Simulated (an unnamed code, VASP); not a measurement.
Al3Ni2: VASP beside the unnamed code

The input INCAR:

```
  ALGO = Fast
  EDIFF = 1E-7
  ENCUT = 520
  GGA = PS
  ISIF = 2
  ISMEAR = 0
  LASPH = T
  LCHARG = T
  LELF = T
  LREAL = F
  LVHAR = T
  LWAVE = F
  NBANDS = 22
  NELM = 60
  PREC = Accurate
  SIGMA = 0.15
```

The input KPOINTS:

```
k-points
0
Gamma
  12 12 10
```

POSCAR

```
Al3Ni2
1.0
    4.2032966255      0.0000000000      0.0000000000
   -2.1016483127      3.6401616573      0.0000000000
    0.0000000000      0.0000000000      4.8594646107
Al Ni
3 2
Direct
    0.0000000000      0.0000000000      0.0000000000
    0.3333333333      0.6666666667      0.6477829059
    0.6666666667      0.3333333333      0.3522170941
    0.3333333333      0.6666666667      0.1455709067
    0.6666666667      0.3333333333      0.8544290933
```

Input for the unnamed code:

```yaml
crystal:
  lattice:
    - [4.2032966255, 0.0, 0.0]
    - [-2.1016483127, 3.6401616573, 0.0]
    - [0.0, 0.0, 4.8594646107]
  atoms:
    - { symbol: Al, position: [0.0, 0.0, 0.0] }
    - { symbol: Al, position: [0.3333333333, 0.6666666667, 0.6477829059] }
    - { symbol: Al, position: [0.6666666667, 0.3333333333, 0.3522170941] }
    - { symbol: Ni, position: [0.3333333333, 0.6666666667, 0.1455709067] }
    - { symbol: Ni, position: [0.6666666667, 0.3333333333, 0.8544290933] }
basis:
  ecutwfc: 420
kpoints:
  mp_grid: { grid: [12, 12, 10] }
hamiltonian:
  xc: pbesol
scf:
  occupations: { method: gaussian, width: 0.15 }
output:
  forces: true
  stress: true
  eigenvalues: true
```

Change from the starting cell: strain +0.050 along x and y, +0.000 along z, atoms carried along.

Alike in both runs: task single point; functional PBEsol; k mesh 12 × 12 × 10; occupations gaussian, width 0.15 eV; no spin polarisation.

|  | VASP | unnamed code |
| --- | --- | --- |
| version | VASP 6.6.1 | unnamed code |
| potentials or method | VASP PAW PBE potentials, release 64 (Al, Ni) | scalar-relativistic, plane waves, PAW |
| plane-wave cutoff (eV) | 520 | 420 |
| valence electrons in the cell | 29 | 45 |

|  | VASP | unnamed code | unnamed code less VASP |
| --- | --- | --- | --- |
| gap on the k mesh at the Fermi level (eV) | none | none | - |
| pressure (GPa) | -10.4 | -10.8 | -0.45 |
| traceless stress, the component that is largest in VASP (GPa) | 5.70 | 5.69 | -0.012 |
| rms of the force components (eV/Å) | 0.053 | 0.057 | +0.0038 |

VASP's potentials were made for PBE, not for PBEsol. Atom by atom the forces differ by 0.004 eV/Å (rms over components). A gap of «none» marks a metal or a gap that the smearing closes. With one functional, cell and mesh, what is left measures potentials, basis and numerics. VASP's potentials hold 29 valence electrons a cell and the unnamed code's 45, so a difference there can come from the potentials and not from the codes.

Run times:

- unnamed code: 8.8 s of wall time on 2 threads of an Intel Xeon Platinum 8375C (Ice Lake), started by `dft run input.yaml --threads 2 --pin off --max-ram 5120MiB --backend cpu --events-out ev --progress --plain --runs-dir out`.

Each time is that of a single run on a host shared with other jobs, which can slow it. A time includes anything else that the run computed. The unnamed code was a development build.
